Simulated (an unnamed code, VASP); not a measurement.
**One calculation of NbAs, two programs**

```
Nb As
1.0
    -1.71961    1.71961    5.79942
     1.71961   -1.71961    5.79942
     1.71961    1.71961   -5.79942
Nb As
2 2
Direct
  0.99878 0.99878 0.00000
  0.74878 0.24878 0.50000
  0.41722 0.41722 0.00000
  0.16722 0.66722 0.50000
```

Alike in both runs: functional PBEsol; k mesh 9 × 9 × 9; occupations fermi-dirac, width 0.1 eV; no spin polarisation.

The unnamed code relaxed the structure, and its values are those at the end. VASP's run is a single point on that final structure, the one shown.

|  | VASP | unnamed code |
| --- | --- | --- |
| version | VASP 6.6.1 | unnamed code |
| potentials or method | VASP PAW PBE potentials, release 64 (Nb_sv, As) | PAW plane waves |
| plane-wave cutoff (eV) | 520 | 420 |
| valence electrons in the cell | 36 | 56 |

The unnamed code gave:

```
gap on the k mesh at the Fermi level (eV) : none
pressure (GPa)                            : 0.0
rms of the force components (eV/Å)        : 0.004
```

**Question.** Which values does VASP return?

**Answer.** gap on the k mesh at the Fermi level (eV): none; pressure (GPa): 0.2; rms of the force components (eV/Å): 0.004.

VASP's potentials were made for PBE, not for PBEsol, and the unnamed code warns of the same on its side. A gap of «none» marks a metal or a gap that the smearing closes. VASP's potentials hold 36 valence electrons a cell and the unnamed code's 56, so a difference there can come from the potentials and not from the codes.

Time and hardware:

|  | unnamed code | VASP |
| --- | --- | --- |
| wall time | 31 s | not given |
| run on | 2 threads | 1 core |
| processor | Intel Xeon Platinum 8488C (Sapphire Rapids) | Intel Xeon 8259CL |
| launch command | `dft run input.yaml --threads 2 --pin off --max-ram 5632MiB --backend cpu --events-out ev --progress --plain --runs-dir out` | `mpirun -np 1 vasp_std > vasp.out` |

Each time is that of a single run on a host shared with other jobs, which can slow it. The unnamed code's time covers its whole relaxation, of 4 steps. The unnamed code was a development build. These times show the scale of the cost.
